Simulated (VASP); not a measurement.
Write the native input for VASP 6.6.1 that does the following.

| Quantity | Value |
| --- | --- |
| Task | single point |
| Functional | PBE |
| Potentials or basis | VASP PAW PBE potentials, release 64 (Mn_pv, S) |
| Cutoff | 520 eV |
| k mesh | 12 × 12 × 12 |
| Occupations | gaussian, width 0.05 eV |
| Spin | no spin polarisation |
| Dipole correction | no |
| Further INCAR settings | ALGO = Normal; EDIFF = 1e-07; NBANDS = 16 |

The structure of MnS lies in POSCAR:

```
MnS
1.0
    0.0000000000      2.3302473804      2.3302473804
    2.3302473804      0.0000000000      2.3302473804
    2.3302473804      2.3302473804      0.0000000000
Mn S
1 1
Direct
    0.0000000000      0.0000000000      0.0000000000
    0.5000000000      0.5000000000      0.5000000000
```

This cell differs from its parent crystal: volume scaled by 0.980.

These files were run (other wordings do the same):

INCAR

```
SYSTEM = MnS
PREC     = Accurate       ! precision mode
ENCUT    = 520            ! plane-wave cutoff, eV
EDIFF    = 1E-7           ! SCF threshold, eV
ISMEAR   = 0              ! smearing method
SIGMA    = 0.05           ! smearing width, eV
LREAL    = .FALSE.        ! projectors in reciprocal space
LASPH    = .TRUE.         ! aspherical terms in the spheres
NELM     = 100            ! most SCF steps
ALGO     = Normal         ! electronic algorithm
ISIF     = 2              ! what is computed and relaxed
LWAVE    = .FALSE.        ! write WAVECAR
LCHARG   = .FALSE.        ! write CHGCAR
GGA      = PE             ! functional
NBANDS   = 16             ! bands
```

KPOINTS

```
regular mesh
0
G
  12 12 12
  0 0 0
```

Potentials or basis: VASP PAW PBE potentials, release 64 (Mn_pv, S).

Command:

```bash
$ cat potpaw_PBE.64/Mn_pv/POTCAR potpaw_PBE.64/S/POTCAR > POTCAR
$ mpirun -np 1 vasp_std > vasp.out
```

It gave:

```yaml
Pressure: 3.4 GPa
```

Caveat: the run has no spin polarisation.

Run time: 27 s on 1 thread of Intel(R) Xeon(R) Platinum 8488C (Sapphire Rapids) (shared host), peak memory 0.17 GiB.
